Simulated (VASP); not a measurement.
BP2: relaxation of cell and atoms with PBE

The system is BP2.

```xyz
3
Lattice="3.1321 0.0000 0.0000 0.0000 3.7425 0.0000 -0.6296 0.0000 4.5822" Properties=species:S:1:pos:R:3 pbc="T T T"
B     1.5660    1.0964    0.0000
P     1.8700    3.3038    1.5304
P     0.6325    3.3038    3.0517
```

The cell was generated, and may not be a known phase.

```
Program                : VASP 6.6.1
Task                   : relaxation of cell and atoms
Functional             : PBE
Potentials or basis    : VASP PAW PBE potentials, release 64 (B, P)
Cutoff                 : 500 eV
k mesh                 : 6 × 5 × 4
Occupations            : gaussian, width 0.2 eV
Spin                   : no spin polarisation
Dipole correction      : no
Further INCAR settings : ALGO = Normal; EDIFF = 1e-07; IBRION = 2; EDIFFG = -0.08; NSW = 36; ISIF = 3
```

* Relaxed volume: 14.04 Å³/atom
* Relaxed cell: a = 3.246 Å, b = 3.088 Å, c = 4.435 Å, α = 90.00°, β = 108.63°, γ = 90.00°
* Space group after relaxing (to 0.1 Å): P2/m (No. 10)
* Energy gained by relaxing: 687.3 meV/atom
* Ionic steps: 15
* Pressure after relaxing: 0.2 GPa
* Largest force after relaxing: 0.062 eV/Å
* Band gap on the k mesh: zero (an odd number of electrons rules out a gap without spin polarisation)

Forces in eV/Å, atoms in the order of the input:
```
B    0.000  0.061  0.000
P    0.006 -0.030  0.053
P   -0.006 -0.030 -0.053
```

Stress tensor (GPa, compression positive):
```
 0.45  0.00 -0.37
 0.00 -0.25  0.00
-0.37  0.00  0.33
```

The path:
```
step  energy change (eV)  largest force (eV/Å)  pressure (GPa)  volume (Å³)
   1              0.0000                4.4083           -5.79        53.71
   2             -1.0502                1.5340           -5.27        48.16
   3             -1.1129                1.0400          -10.26        49.86
   4             -1.3981                3.5032            9.83        41.92
   5             -1.4797                2.3192            1.56        44.10
   6             -1.8582                1.9033            6.23        40.98
   7             -1.8593                1.7870            7.26        40.65
   8             -2.0134                0.6629           -2.31        43.12
   9             -2.0203                0.6196           -1.03        42.64
  10             -2.0512                0.1702           -0.06        42.36
  11             -2.0516                0.1583            0.11        42.32
  12             -2.0572                0.1480           -0.13        42.33
  13             -2.0579                0.1673           -0.24        42.33
  14             -2.0611                0.0944           -0.01        42.21
  15             -2.0619                0.0617            0.17        42.11
```

Final structure:
```yaml
crystal:
  lattice:
    - [3.23469, 0.00000, -0.26683]
    - [0.00000, 3.08765, 0.00000]
    - [-1.06633, 0.00000, 4.30464]
  atoms:
    - { symbol: B, position: [0.50000, 0.35161, 0.00000] }
    - { symbol: P, position: [0.66392, 0.85346, 0.30865] }
    - { symbol: P, position: [0.33608, 0.85346, 0.69135] }
```

Levels at points of the mesh, in eV from the Fermi level:
```
           k point  band 4  band 5  band 6  band 7  band 8  band 9
(0.00, 0.00, 0.00)   -3.88   -2.68   -1.18    1.74    1.77    3.02
(0.50, 0.00, 0.00)   -6.24   -3.00   -1.95    0.49    1.38    3.39
(0.00, 0.00, 0.50)   -2.99   -2.81   -0.75    0.33    2.21    2.86
(0.50, 0.00, 0.50)   -6.61   -2.93   -1.30    1.31    1.51    3.52
```

It took 2.1 min on 1 thread of Intel Xeon 8481C, on a shared host, peak memory 0.17 GiB.

Caveat: the volume moved by over 15 % at a fixed basis, so the end points are rough; an odd number of electrons without spin polarisation forces a metal; a magnetic or distorted state may lie lower; the relaxation stopped at a loose force limit of 0.08 eV/Å, so its end isn't a converged minimum.
